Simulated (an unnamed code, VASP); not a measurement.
**Two plane-wave programs on Ti2SnTe3**

```xyz
6
Lattice="-2.1399 2.1399 9.9793 2.1399 -2.1399 9.9793 2.1399 2.1399 -9.9793" Properties=species:S:1:pos:R:3 pbc="T T T"
Ti    0.0000    2.1399    4.9897
Ti    2.1399    0.0000    4.9897
Sn    0.0000    0.0000    9.9793
Te    0.0000    0.0000   13.2386
Te    0.0000    0.0000    6.7200
Te    0.0000    0.0000    0.0000
```

Alike in both runs: functional PBE; k mesh 12 × 12 × 12; occupations gaussian, width 0.1 eV; no spin polarisation.

The unnamed code relaxed the structure, and its values are those at the end. VASP's run is a single point on that final structure, the one shown.

```csv
,VASP,unnamed code
version,VASP 6.6.1,unnamed code
potentials or method,"VASP PAW PBE potentials, release 64 (Ti_sv, Sn_d, Te)","scalar-relativistic, plane waves, PAW"
plane-wave cutoff (eV),520,420
valence electrons in the cell,56,86
```

VASP gave:

- gap on the k mesh at the Fermi level (eV): none
- pressure (GPa): 0.0
- rms of the force components (eV/Å): 0.003

Question: Which values does the unnamed code return?

Answer: gap on the k mesh at the Fermi level (eV): none; pressure (GPa): 0.0; rms of the force components (eV/Å): 0.000.

A gap of «none» marks a metal or a gap that the smearing closes. The functional is the same, so the differences come from potentials, cutoffs and numerics. VASP's potentials hold 56 valence electrons a cell and the unnamed code's 86, so a difference there can come from the potentials and not from the codes.

Neither program's run includes spin-orbit coupling.

Cost of the runs:

- unnamed code: 11 min of wall time on 1 thread of an Intel Xeon at 2.5 GHz (Skylake/Cascade Lake), started by `dft run input.yaml --threads 1 --pin off --max-ram 2560MiB --backend cpu --events-out ev --progress --plain --runs-dir out`.

Each time is that of a single run on a shared host, so it is rough. The unnamed code's time covers its whole relaxation, of 4 steps. The unnamed code was a development build.
